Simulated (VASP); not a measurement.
Write the native input for VASP 6.6.1 that does the following.

```
Task                   : relaxation of cell and atoms
Functional             : PBEsol
Potentials or basis    : VASP PAW PBE potentials, release 64 (Sn_d, Mn_pv)
Cutoff                 : 600 eV
k mesh                 : 10 × 10 × 10
Occupations            : gaussian, width 0.1 eV
Spin                   : no spin polarisation
Dipole correction      : no
Further INCAR settings : ALGO = Fast; EDIFF = 1e-06; IBRION = 2; EDIFFG = -0.01; NSW = 80; ISIF = 3
```

The structure of MnSn3 lies in POSCAR:

```
MnSn3
1.0
    4.5142541880      0.0000000000      0.0000000000
    0.0000000000      4.5142541880      0.0000000000
    0.0000000000      0.0000000000      4.5142541880
Sn Mn
3 1
Direct
    0.0000000000      0.5000000000      0.5000000000
    0.5000000000      0.0000000000      0.5000000000
    0.5000000000      0.5000000000      0.0000000000
    0.0000000000      0.0000000000      0.0000000000
```

One way to write it, as run:

INCAR

```
PREC = Accurate
ENCUT = 600
EDIFF = 1E-6
ISMEAR = 0
SIGMA = 0.1
LREAL = False
LASPH = True
NELM = 60
ALGO = Fast
ISIF = 3
LWAVE = False
LCHARG = False
GGA = PS
IBRION = 2
NSW = 80
EDIFFG = -0.01
```

KPOINTS

```
Automatic mesh
0
Gamma
  10 10 10
```

Potentials or basis: VASP PAW PBE potentials, release 64 (Sn_d, Mn_pv).

The run is started by

```bash
$ cat potpaw_PBE.64/Sn_d/POTCAR potpaw_PBE.64/Mn_pv/POTCAR > POTCAR
$ mpirun -np 1 vasp_std > vasp.out
```

Results of the run:

```yaml
Relaxed_volume: 20.71 Å³/atom
Relaxed_cell: a = 4.360 Å, b = 4.360 Å, c = 4.360 Å, α = 90.00°, β = 90.00°, γ = 90.00°
Space_group_after_relaxing_to_0.1_Å: Pm-3m (No. 221)
Energy_gained_by_relaxing: 51.8 meV/atom
Ionic_steps: 3
Pressure_after_relaxing: 0.0 GPa
Band_gap_on_the_k_mesh: zero (an odd number of electrons rules out a gap without spin polarisation)
```

Caveat: the PAW data sets were made with another functional, which shifts forces and pressure a little; spin-orbit coupling is left out, which moves the levels of the heavy elements; the run has no spin polarisation.

It took 3.4 min on 1 thread of Intel(R) Xeon(R) 6975P-C (Granite Rapids), with other jobs on the host, peak memory 0.34 GiB.
